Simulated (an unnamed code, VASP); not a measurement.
Two plane-wave programs on Rh

```
Rh
1.0
     2.48735    0.00000    0.00000
    -1.24368    2.15411    0.00000
     0.00000    0.00000    4.00073
Rh
2
Direct
  0.66667 0.33333 0.75000
  0.33333 0.66667 0.25000
```

Change from the starting cell: strain -0.080 along x and y, -0.080 along z, atoms carried along.

Alike in both runs: task single point; functional r2SCAN; k mesh 24 × 24 × 14; occupations gaussian, width 0.15 eV; no spin polarisation.

|  | VASP | unnamed code |
| --- | --- | --- |
| version | VASP 6.6.1 | unnamed code |
| potentials or method | VASP PAW PBE potentials, release 64 (Rh_pv) | scalar-relativistic, plane waves, PAW |
| plane-wave cutoff (eV) | 520 | 500 |
| valence electrons in the cell | 30 | 34 |

```csv
,VASP,unnamed code,unnamed code less VASP
gap on the k mesh at the Fermi level (eV),none,none,-
pressure (GPa),135.1,131.6,-3.52
"traceless stress, the component that is largest in VASP (GPa)",4.14,4.00,-0.142
```

VASP's potentials were made for PBE, not for r2SCAN. A gap of «none» marks a metal or a gap that the smearing closes. Both programs put the cell under a high pressure, so it lies far from rest at this level. VASP's potentials hold 30 valence electrons a cell and the unnamed code's 34, so a difference there can come from the potentials and not from the codes.

Noted on VASP's run: the cell as given lies far from equilibrium.

Time and hardware:

|  | VASP | unnamed code |
| --- | --- | --- |
| wall time | not given | 5.9 s |
| run on | 1 core | 2 threads |
| processor | Intel Xeon 6975P-C (Granite Rapids) | Intel Xeon 6975P-C (Granite Rapids) |
| launch command | `mpirun -np 1 vasp_std > vasp.out` | `dft run input.yaml --threads 2 --pin off --max-ram 5120MiB --backend cpu --events-out ev --progress --plain --runs-dir out` |

Each time is that of a single run on a host shared with other jobs, which can slow it. A time includes anything else that the run computed. The unnamed code was a development build.
